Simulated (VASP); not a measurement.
Here is a VASP 6.6.1 calculation.

Contents of INCAR:

```
SYSTEM = ZrC
ALGO     = Normal         ! electronic algorithm
EDIFF    = 1E-6           ! SCF threshold, eV
ENCUT    = 600            ! plane-wave cutoff, eV
GGA      = PE             ! functional
GGA_COMPAT= .False.      
ISIF     = 2              ! what is computed and relaxed
ISMEAR   = 0              ! smearing method
LASPH    = .True.         ! aspherical terms in the spheres
LCHARG   = .False.        ! write CHGCAR
LREAL    = .False.        ! projectors in reciprocal space
LWAVE    = .False.        ! write WAVECAR
NBANDS   = 15             ! bands
NELM     = 120            ! most SCF steps
PREC     = Accurate       ! precision mode
SIGMA    = 0.1            ! smearing width, eV
```

Contents of KPOINTS:

```
k-points
0
Gamma
  12 12 12
  0 0 0
```

Contents of POSCAR:

```
ZrC
1.0
    0.0000000000      2.3502110000      2.3502110000
    2.3502110000      0.0000000000      2.3502110000
    2.3502110000      2.3502110000      0.0000000000
Zr C
1 1
Direct
    0.5000000000      0.5000000000      0.5000000000
    0.0000000000      0.0000000000      0.0000000000
```

Potentials or basis: VASP PAW PBE potentials, release 64 (Zr_sv, C).

Run with:

```console
$ cat potpaw_PBE.64/Zr_sv/POTCAR potpaw_PBE.64/C/POTCAR > POTCAR
$ mpirun -np 1 vasp_std > vasp.out
```

Question: Estimate the band gap on the k mesh.

Answer: Zero (bands 8 and 9 overlap by 1.31 eV).

Question: Estimate the pressure.

Answer: 1.4 GPa.

Timing: the PBE single point behind this (2 atoms in its input) took 20 s of wall time on one MPI rank of Intel Xeon 8481C. The host was shared with other jobs.
